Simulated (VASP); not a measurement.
A run of VASP 6.6.1 is set up as follows.

File INCAR:

```
SYSTEM = Dy
  PREC = Accurate
  ENCUT = 520
  EDIFF = 1E-8
  ISMEAR = -1
  SIGMA = 0.03
  LREAL = .FALSE.
  LASPH = .TRUE.
  NELM = 150
  ALGO = Normal
  ISIF = 2
  LWAVE = .FALSE.
  LCHARG = .FALSE.
  ISPIN = 2
  MAGMOM = 5
  LORBIT = 11
  LMAXMIX = 6
  GGA = PE
  LEFG = .TRUE.
  NBANDS = 20
```

Contents of KPOINTS:

```
regular mesh
0
G
  11 11 11
  0 0 0
```

File POSCAR:

```
Dy
1.0
    3.2329625223      0.0000000000      0.0000000000
    0.0000000000      3.2329625223      0.0000000000
    0.0000000000      0.0000000000      3.2329625223
Dy
1
Direct
    0.0000000000      0.0000000000      0.0000000000
```

Potentials or basis: VASP PAW PBE potentials, release 64 (Dy).

Run with:

```sh
$ cat potpaw_PBE.64/Dy/POTCAR > POTCAR
$ mpirun -np 1 vasp_std > vasp.out
```

Q: Predict the site moments.

A: Dy +4.50 μB.

Q: Predict the pressure.

A: 0.8 GPa.

Q: What does it give for the net moment?

A: 4.65 μB per cell.

Caveat: the magnetic or orbital state may not be the lowest. The state reached can hang on the start; a lower one may exist.

Cost: the VASP run behind this took 1.9 min of wall time on one MPI rank of Intel Xeon Platinum 8124M (Skylake/Cascade Lake). The host was shared with other jobs.
